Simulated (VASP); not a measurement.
# Sr8Ti7MoO24 (a cell with a defect) in VASP: single point with PBEsol

Aim: the single point of Sr8Ti7MoO24 (a cell with a defect) with PBEsol.

Program: VASP 6.6.1. These are calculated values, not measurements. Logs are shortened: lines on timing, memory, paths and dates and some standing lists are left out, and cuts for length are marked.

### 1 The cell of the first run

The cell holds a defect, 40 atoms: a = 7.783 Å, b = 7.783 Å, c = 7.783 Å, α = 90.00°, β = 90.00°, γ = 90.00°.

### 2 Single point, PBEsol, collinear spin

INCAR reads:

```
ALGO = Normal ; EDIFF = 1E-6
ENCUT = 520 ; GGA = PS
GGA_COMPAT = F ; ISIF = 2
ISMEAR = -1 ; ISPIN = 2
ISYM = 0 ; LASPH = T
LCHARG = F ; LMAXMIX = 4
LORBIT = 11 ; LREAL = Auto
LWAVE = F ; MAGMOM = 0 0 0 0 0 0 0 0 0.143 0 0 0 0 0 0 0 0.143 0.143 0 0 0 0 0 0 0.143 0 0 0 0.143 0 0 0 0.143 0 0.143 0 0 0 0 0
NBANDS = 191 ; NELECT = 323.0
NELM = 200 ; NUPDOWN = 1.0
PREC = Accurate ; SIGMA = 0.05
```

KPOINTS reads:

```
Automatic mesh
0
Gamma
  1 1 1
  0.25 0.25 0.25
```

POSCAR reads:

```
Sr8Ti7MoO24
1.0
    7.7828210000      0.0000000000      0.0000000000
    0.0000000000      7.7828210000      0.0000000000
    0.0000000000      0.0000000000      7.7828210000
Sr Mo Ti O
8 1 7 24
Direct
    0.9992180000      0.9993830000      0.9977230000
    0.9989140000      0.9992720000      0.5003710000
    0.9996390000      0.5012410000      0.9981820000
    0.9991700000      0.5010110000      0.4997660000
    0.5013520000      0.9997980000      0.9979130000
    0.5011790000      0.9992030000      0.5000200000
    0.5013510000      0.5012960000      0.9980610000
    0.5014200000      0.5015400000      0.4997440000
    0.2500260000      0.2505080000      0.2489130000
    0.2499510000      0.2503730000      0.7488330000
    0.2504110000      0.7504190000      0.2487080000
    0.2500060000      0.7504010000      0.7487100000
    0.7501070000      0.2503520000      0.2493530000
    0.7499620000      0.2502170000      0.7493250000
    0.7504910000      0.7502860000      0.2487910000
    0.7498660000      0.7502600000      0.7488740000
    0.2524750000      0.2493370000      0.9965260000
    0.2475640000      0.2515540000      0.5014140000
    0.2493980000      0.7523300000      0.9981740000
    0.2514600000      0.7484720000      0.4999070000
    0.7484180000      0.2522640000      0.9978960000
    0.7518830000      0.2487820000      0.4995720000
    0.7513770000      0.7487970000      0.9978980000
    0.7490910000      0.7521170000      0.4997440000
    0.9982250000      0.2518670000      0.2476840000
    0.9992900000      0.2494360000      0.7508800000
    0.9994950000      0.7494990000      0.2500500000
    0.9995290000      0.7518100000      0.7478850000
    0.5019640000      0.2494930000      0.2499210000
    0.5013570000      0.2517720000      0.7469770000
    0.5008500000      0.7513590000      0.2478020000
    0.5013110000      0.7495560000      0.7499360000
    0.2494020000      0.9985460000      0.2514320000
    0.2514860000      0.9994150000      0.7474090000
    0.2505010000      0.5023860000      0.2466430000
    0.2493720000      0.5015580000      0.7509410000
    0.7507970000      0.9998460000      0.2469520000
    0.7495100000      0.9995950000      0.7502190000
    0.7489990000      0.5011590000      0.2503780000
    0.7516940000      0.5014600000      0.7468080000
```

Potentials or basis: VASP PAW PBE potentials, release 64 (Sr_sv, Mo_sv, Ti_sv, O).

Command:

```bash
$ cat potpaw_PBE.64/Sr_sv/POTCAR potpaw_PBE.64/Mo_sv/POTCAR potpaw_PBE.64/Ti_sv/POTCAR potpaw_PBE.64/O/POTCAR > POTCAR
$ mpirun -np 1 vasp_std > vasp.out
```

OUTCAR:

```text
EDIFF = 1E-6
   ENCUT = 520
   GGA = PS
   ISIF = 2
   ISMEAR = -1
   ISPIN = 2
   ISYM = 0
   LASPH = T
   LORBIT = 11
   LREAL = Auto
   NELECT = 323.0
   NELM = 200
   NUPDOWN = 1.0
   PREC = Accurate

 ion  position               nearest neighbor table
   1  0.999  0.999  0.998-  26 2.73  38 2.74  19 2.74  28 2.74  37 2.74  23 2.74  27 2.76  25 2.77
                            34 2.77  17 2.77  21 2.77  33 2.77  16 3.36  14 3.36  12 3.36  15 3.37
   2  0.999  0.999  0.500-  28 2.72  22 2.73  24 2.74  38 2.75  33 2.75  34 2.75  27 2.75  26 2.76
                            18 2.76  37 2.76  20 2.77  25 2.78  16 3.35  12 3.36  14 3.36  15 3.37
   3  1.000  0.501  0.998-  23 2.73  36 2.74  25 2.75  26 2.75  40 2.75  35 2.75  27 2.75  21 2.75
                            19 2.76  28 2.76  39 2.77  17 2.78  16 3.36  15 3.36  12 3.37  14 3.37
   4  0.999  0.501  0.500-  40 2.72  18 2.74  27 2.74  28 2.75  22 2.75  39 2.75  20 2.75  24 2.76
                            25 2.76  36 2.76  26 2.77  35 2.78  16 3.36  15 3.37  12 3.37  14 3.37
   5  0.501  1.000  0.998-  38 2.73  32 2.74  31 2.74  17 2.74  37 2.74  19 2.75  21 2.75  34 2.75
                            23 2.76  29 2.76  30 2.77  33 2.78  16 3.36  14 3.36  15 3.37  12 3.37
   6  0.501  0.999  0.500-  24 2.72  34 2.74  38 2.74  30 2.75  32 2.75  31 2.75  22 2.75  33 2.75
                            29 2.75  20 2.75  37 2.77  18 2.78  16 3.35  12 3.36  14 3.37  15 3.37
   7  0.501  0.501  0.998-  21 2.73  32 2.73  23 2.74  36 2.75  35 2.75  31 2.75  39 2.75  30 2.76
                            17 2.76  40 2.76  19 2.77  29 2.77  16 3.36  14 3.36  15 3.36  12 3.37
   8  0.501  0.502  0.500-  20 2.73  39 2.73  30 2.74  40 2.74  32 2.74  24 2.74  31 2.76  29 2.76
                            22 2.77  36 2.77  18 2.77  35 2.77  16 3.35  15 3.36  12 3.37  14 3.37
   9  0.250  0.251  0.249-  25 1.96  35 1.96  29 1.96  33 1.96  17 1.96  18 1.97   3 3.38   4 3.38
                             7 3.38   5 3.38   1 3.38   8 3.38   6 3.39   2 3.39
  10  0.250  0.250  0.749-  18 1.93  17 1.93  26 1.95  34 1.95  36 1.96  30 1.96   4 3.37   3 3.37
                             2 3.37   1 3.37   5 3.37   6 3.38   7 3.38   8 3.38
  11  0.250  0.750  0.249-  35 1.93  33 1.93  31 1.95  19 1.95  27 1.95  20 1.96   3 3.37   7 3.37
                             6 3.37   8 3.37   5 3.38   1 3.38   4 3.38   2 3.38
[... 32 lines left out ...]
  39  0.749  0.501  0.250-  15 1.94  13 1.95   8 2.73   4 2.75   7 2.75   3 2.77
  40  0.752  0.501  0.747-  16 1.94  14 1.96   4 2.72   8 2.74   3 2.75   7 2.76

IMPORTANT INFORMATION: All symmetrisations will be switched off!
NOSYMM: (Re-)initialisation of all symmetry stuff for point group C_1.

----------------------------------------------------------------------------------------

                                     Primitive cell

  volume of cell :     471.4234

  direct lattice vectors                    reciprocal lattice vectors
     7.782821000  0.000000000  0.000000000     0.128488115  0.000000000  0.000000000
     0.000000000  7.782821000  0.000000000     0.000000000  0.128488115  0.000000000
     0.000000000  0.000000000  7.782821000     0.000000000  0.000000000  0.128488115

  length of vectors
     7.782821000  7.782821000  7.782821000     0.128488115  0.128488115  0.128488115

  position of ions in fractional coordinates (direct lattice)
     0.999218000  0.999383000  0.997723000
     0.998914000  0.999272000  0.500371000
     0.999639000  0.501241000  0.998182000
     0.999170000  0.501011000  0.499766000
     0.501352000  0.999798000  0.997913000
     0.501179000  0.999203000  0.500020000
[... 32 lines left out ...]
     0.748999000  0.501159000  0.250378000
     0.751694000  0.501460000  0.746808000

  ion indices of the primitive-cell ions
   primitive index   ion index
                 1           1
                 2           2
                 3           3
                 4           4
                 5           5
                 6           6
[... 32 lines left out ...]
                39          39
                40          40

----------------------------------------------------------------------------------------

 KPOINTS: Automatic mesh

Automatic generation of k-mesh.
 Grid dimensions read from file:
 generate k-points for:    1    1    1

 Generating k-lattice:

  Cartesian coordinates                     Fractional coordinates (reciprocal lattice)
     0.128488115  0.000000000  0.000000000     1.000000000  0.000000000  0.000000000
     0.000000000  0.128488115  0.000000000     0.000000000  1.000000000  0.000000000
     0.000000000  0.000000000  0.128488115     0.000000000  0.000000000  1.000000000

  Length of vectors
     0.128488115  0.128488115  0.128488115

  Shift w.r.t. Gamma in fractional coordinates (k-lattice)
     0.250000000  0.250000000  0.250000000

 Subroutine IBZKPT returns following result:
 ===========================================

 Found      4 irreducible k-points:

 Following reciprocal coordinates:
            Coordinates               Weight
  0.250000  0.250000  0.250000      2.000000
 -0.250000  0.250000  0.250000      2.000000
 -0.250000 -0.250000  0.250000      2.000000
  0.250000 -0.250000  0.250000      2.000000
   k-points           NKPTS =      4   k-points in BZ     NKDIM =      4   number of bands    NBANDS=    191
   number of dos      NEDOS =    301   number of ions     NIONS =     40
   total plane-waves  NPLWV = 216000
   dimension x,y,z NGX =    60 NGY =   60 NGZ =   60
   dimension x,y,z NGXF=   120 NGYF=  120 NGZF=  120
   ions per type =               8   1   7  24
   NGX,Y,Z   is equivalent  to a cutoff of  12.82, 12.82, 12.82 a.u.
   NGXF,Y,Z  is equivalent  to a cutoff of  25.63, 25.63, 25.63 a.u.
 SYSTEM =  unknown system
   PREC   = accura    normal or accurate (medium, high low for compatibility)
   ISTART =      0    job   : 0-new  1-cont  2-samecut
   ICHARG =      2    charge: 1-file 2-atom 10-const
   ISPIN  =      2    spin polarized calculation?
   LNONCOLLINEAR =      F non collinear calculations
   LSORBIT =      F    spin-orbit coupling
   LASPH  =      T    aspherical Exc in radial PAW
   ENCUT  =  520.0 eV  38.22 Ry    6.18 a.u.  14.47 14.47 14.47*2*pi/ulx,y,z
   NELM   =    200;   NELMIN=  2; NELMDL= -5     # of ELM steps
   EDIFF  = 0.1E-05   stopping-criterion for ELM
   LREAL  =      T    real-space projection
   EDIFFG = 0.1E-04   stopping-criterion for IOM
   NSW    =      0    number of steps for IOM
   IBRION =     -1    ionic relax: 0-MD 1-quasi-New 2-CG
   NFREE  =      0    steps in history (QN), initial steepest desc. (CG)
   ISIF   =      2    stress and relaxation
   ISYM   =      0    0-nonsym 1-usesym 2-fastsym
   POTIM  = 0.5000    time-step for ionic-motion
   TEBEG  =    0.0;   TEEND  =   0.0 temperature during run
   PSTRESS=    0.0 pullay stress
   NELECT =     323.0000    total number of electrons
   NUPDOWN=       1.0000    fix difference up-down
   EMIN   =  10.00;   EMAX   =-10.00  energy-range for DOS
   EFERMI =   0.00;   METHOD = LEGACY
   ISMEAR =    -1;   SIGMA  =   0.05  broadening in eV -4-tet -1-fermi 0-gaus
   EFERMI_NEDOS =   21; number of points for ismear=-14 and -15
   IALGO  =     38    algorithm
   IMIX   =      4    mixing-type and parameters
     AMIX     =   0.40;   BMIX     =  1.00
     AMIX_MAG =   1.60;   BMIX_MAG =  1.00
  volume/ion in A,a.u.               =      11.79        79.53
  Fermi-wavevector in a.u.,A,eV,Ry     =   1.443240  2.727329 28.340152  2.082942
  Thomas-Fermi vector in A             =   2.561670
   LORBIT       =     11    0 simple, 1 ext, 2 COOP (PROOUT), +10 PAW based schemes
   GGA     = PS    functional components
   LHFCALC =     F    Hartree Fock is set to
   AEXX    =    0.0000 exact exchange contribution
   IVDW    =     0    specifies the selected vdW correction
   LEPSILON=     F    determine dielectric tensor
   LRPA    =     F    only Hartree local field effects (RPA)
 spin polarized calculation
  energy-cutoff  :      520.00
  volume of cell :      471.42
 maximum number of plane-waves:     12704
 NGX is ok and might be reduce to    60
   NGX = 29   NGY = 29   NGZ = 29

 number of electron     323.0000051 magnetization       1.0000000

 Free energy of the ion-electron system (eV)
  ---------------------------------------------------
  ext. energy  EPLUGINS =         0.00000000
  ---------------------------------------------------
  free energy    TOTEN  =      -329.06651494 eV

  energy without entropy =     -328.87948980  energy(sigma->0) =     -328.97300237

 E-fermi :   6.7400     XC(G=0): -11.6652

 val. band max:        6.7399288831   @ k =  -0.2500  -0.2500   0.2500
 cond. band min:       6.7938705173   @ k =   0.2500  -0.2500   0.2500
 fundamental gap:      0.0539416342
 Fermi energy:         6.5545497889

 spin component 1

 k-point     1 :       0.2500    0.2500    0.2500
  band No.  band energies     occupation
      1     -56.0703      1.00000
      2     -51.7193      1.00000
      3     -51.5393      1.00000
      4     -51.5244      1.00000
      5     -51.5215      1.00000
      6     -51.3207      1.00000
[... 693 lines left out ...]
    172       8.1124      0.00000
    173       8.1235      0.00000
 Fermi energy:         6.7400153451

 spin component 2

 k-point     1 :       0.2500    0.2500    0.2500
  band No.  band energies     occupation
      1     -55.6523      1.00000
      2     -51.7463      1.00000
      3     -51.5293      1.00000
      4     -51.5198      1.00000
      5     -51.5172      1.00000
      6     -51.2549      1.00000
[... 693 lines left out ...]
    172       8.1122      0.00000
    173       8.1261      0.00000
 [bands above 173 left out]

------------------------ aborting loop because EDIFF is reached ----------------------------------------

  FORCE on cell =-STRESS in cart. coord.  units (eV):
  Direction    XX          YY          ZZ          XY          YZ          ZX
  --------------------------------------------------------------------------------------
  -------------------------------------------------------------------------------------
  Total       16.7970627     16.7665407     16.7908449     -0.0280629     -0.0503813     -0.0518221
  in kB       57.0864190     56.9826868     57.0652870     -0.0953746     -0.1712257     -0.1761222
  external PRESSURE =      57.0447976 kB  Pullay stress =       0.0000000 kB

 VOLUME and BASIS-vectors are now :
 -----------------------------------------------------------------------------
  energy-cutoff  :      520.00
  volume of cell :      471.42
      direct lattice vectors                 reciprocal lattice vectors
     7.782821000  0.000000000  0.000000000     0.128488115  0.000000000  0.000000000
     0.000000000  7.782821000  0.000000000     0.000000000  0.128488115  0.000000000
     0.000000000  0.000000000  7.782821000     0.000000000  0.000000000  0.128488115

 POSITION                                       TOTAL-FORCE (eV/Angst)
 -----------------------------------------------------------------------------------
      7.77673      7.77802      7.76510        -0.023298     -0.029078     -0.024687
      7.77437      7.77716      3.89430        -0.016524     -0.025501      0.016997
      7.78001      3.90107      7.76867        -0.037176      0.035316     -0.050438
      7.77636      3.89928      3.88959        -0.028897      0.041115      0.042702
      3.90193      7.78125      7.76658         0.017131     -0.039931     -0.024934
      3.90059      7.77662      3.89157         0.020718     -0.022594      0.020219
[... 32 lines left out ...]
      5.82933      3.90043      1.94865         0.001871     -0.004499      0.010299
      5.85030      3.90277      5.81227        -0.005526     -0.042825     -0.003801
 -----------------------------------------------------------------------------------
    total drift:                               -0.010214     -0.033939      0.069239

  FREE ENERGIE OF THE ION-ELECTRON SYSTEM (eV)
  ---------------------------------------------------
  free  energy   TOTEN  =      -329.0665149438 eV

  energy  without entropy=     -328.8794897957  energy(sigma->0) =     -328.97300237

 total charge

# of ion       s       p       d       tot
------------------------------------------
    1        1.998   5.763   0.220   7.981
    2        1.998   5.763   0.220   7.982
    3        1.998   5.763   0.220   7.982
    4        1.998   5.763   0.220   7.982
    5        1.998   5.763   0.220   7.982
    6        1.998   5.763   0.220   7.982
[... 32 lines left out ...]
   39        1.560   3.484   0.000   5.044
   40        1.560   3.487   0.000   5.047
--------------------------------------------------
tot         71.432 180.434  18.563 270.428

 magnetization (x)

# of ion       s       p       d       tot
------------------------------------------
    1       -0.000   0.000   0.001   0.001
    2       -0.000  -0.000   0.001   0.001
    3       -0.000  -0.000   0.001   0.001
    4       -0.000  -0.000   0.001   0.001
    5       -0.000  -0.000   0.001   0.001
    6       -0.000  -0.000   0.001   0.001
[... 32 lines left out ...]
   39        0.000   0.001   0.000   0.001
   40        0.000   0.000   0.000   0.000
--------------------------------------------------
tot          0.005   0.064   0.794   0.863
```

Wall time 1.7 h (1 thread of Intel Xeon 8259CL, shared host); peak memory 0.99 GiB.

Results:

```
Free energy                                           : -329.0665 eV
Largest force                                         : 0.192 eV/Å
Net moment                                            : 1.00 μB per cell
Site moments                                          : Sr +0.00; Mo +0.60; Ti +0.06, +0.07, +0.01, -0.03 (each value once); O +0.01, +0.00 (each value once) μB
Valence electrons inside the program's atomic spheres : Sr 7.98; Mo 12.52; Ti 10.43, 10.41 (each value once); O 5.05, 5.04 (each value once)
```

Forces on the atoms (eV/Å):
```
Sr  -0.023 -0.029 -0.025
Sr  -0.017 -0.026  0.017
Sr  -0.037  0.035 -0.050
Sr  -0.029  0.041  0.043
Sr   0.017 -0.040 -0.025
Sr   0.021 -0.023  0.020
Sr   0.018  0.032 -0.041
Sr   0.019  0.023  0.038
Mo   0.013 -0.023  0.007
Ti   0.020  0.010  0.027
Ti  -0.011  0.012  0.032
Ti  -0.002 -0.015  0.040
Ti  -0.004 -0.009 -0.019
Ti   0.021  0.024 -0.017
Ti  -0.032  0.013  0.020
Ti   0.037 -0.020  0.015
O   -0.027 -0.044  0.167
O    0.031  0.047 -0.184
O   -0.013  0.019  0.033
O    0.008 -0.013 -0.064
O    0.001  0.006  0.054
O    0.003 -0.009 -0.024
O    0.007 -0.003  0.050
O   -0.005  0.013 -0.067
O    0.057 -0.019 -0.044
O    0.058 -0.007  0.008
O    0.008  0.007  0.001
O    0.018  0.005 -0.010
O   -0.072  0.009  0.046
O   -0.080 -0.005 -0.018
O    0.006 -0.003 -0.008
O   -0.039 -0.004  0.003
O   -0.016  0.083 -0.034
O    0.010  0.082 -0.013
O    0.032 -0.078  0.022
O   -0.008 -0.081 -0.013
O    0.023 -0.005 -0.011
O   -0.012  0.041  0.015
O    0.002 -0.004  0.010
O   -0.006 -0.043 -0.004
```

Caveat: the k points lie up to 0.40 Å⁻¹ apart; the cell carries a net charge on a neutralising background, which shifts energy and pressure; the cell is charged against a uniform background, so pressure and absolute levels hang on convention; the PAW data sets were made with another functional, which shifts forces and pressure a little; the total moment is fixed, so each spin has its own Fermi level and the state may be an excited one.
